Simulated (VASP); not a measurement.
A run of VASP 6.6.1 is set up as follows.

Contents of INCAR:

```
SYSTEM = BN
ALGO = Normal
EDIFF = 1E-6
ENCUT = 600
GGA = PE
GGA_COMPAT = .FALSE.
ISIF = 2
ISMEAR = 0
LASPH = .TRUE.
LCHARG = .TRUE.
LELF = .TRUE.
LREAL = .FALSE.
LVHAR = .TRUE.
LWAVE = .FALSE.
NBANDS = 16
NELM = 120
PREC = Accurate
SIGMA = 0.05
```

The input KPOINTS:

```
k-points
0
G
  12 12 4
  0 0 0
```

POSCAR

```
BN
1.0
    2.5829775685      0.0000000000      0.0000000000
   -1.2914887843      2.2369241917      0.0000000000
    0.0000000000      0.0000000000      7.8925394953
B N
2 2
Direct
    0.3333333333      0.6666666667      0.2500000000
    0.6666666667      0.3333333333      0.7500000000
    0.3333333333      0.6666666667      0.7500000000
    0.6666666667      0.3333333333      0.2500000000
```

Potentials or basis: VASP PAW PBE potentials, release 64 (B, N).

Run with:

```sh
$ cat potpaw_PBE.64/B/POTCAR potpaw_PBE.64/N/POTCAR > POTCAR
$ mpirun -np 1 vasp_std > vasp.out
```

(1) Estimate the pressure.

(2) Estimate the band gap on the k mesh.

## Answers

(1) -14.7 GPa.

(2) 4.35 eV (least direct gap 4.43 eV).

Caveat: the stress differs along the axes, from -22 to 0 GPa; this functional lacks dispersion, which binds layers or chains, so the pressure and a relaxed spacing across them are unreliable.

The PBE single point behind this (4 atoms in its input) took 41 s on one MPI rank of Intel Xeon 8481C. The host was shared with other jobs, which can slow a run.
